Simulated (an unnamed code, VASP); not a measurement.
One calculation of In, two programs

```
CELL_PARAMETERS angstrom
-1.66137 1.66137 2.49023
1.66137 -1.66137 2.49023
1.66137 1.66137 -2.49023
ATOMIC_POSITIONS crystal
In 0.00000 0.00000 0.00000
```

Alike in both runs: task single point; functional PBE; k mesh 20 × 20 × 20; occupations gaussian, width 0.15 eV; no spin polarisation.

|  | VASP | unnamed code |
| --- | --- | --- |
| version | VASP 6.6.1 | unnamed code |
| potentials or method | VASP PAW PBE potentials, release 64 (In_d) | scalar-relativistic, plane waves, PAW |
| plane-wave cutoff (eV) | 520 | 420 |
| valence electrons in the cell | 13 | 13 |

|  | VASP | unnamed code | unnamed code less VASP |
| --- | --- | --- | --- |
| gap on the k mesh at the Fermi level (eV) | none | none | - |
| pressure (GPa) | 0.0 | 0.0 | +0.03 |
| traceless stress, the component that is largest in VASP (GPa) | -0.07 | -0.07 | +0.004 |

A gap of «none» marks a metal or a gap that the smearing closes.

How long it took:

- unnamed code: 11 s of wall time on 1 thread of an Arm Neoverse V1, started by `dft run input.yaml --threads 1 --pin off --max-ram 2048MiB --backend cpu --events-out ev --progress --plain --runs-dir out`.

Each time is that of a single run on a host shared with other jobs, which can slow it. A time includes anything else that the run computed. The unnamed code was a development build. These times show the scale of the cost.
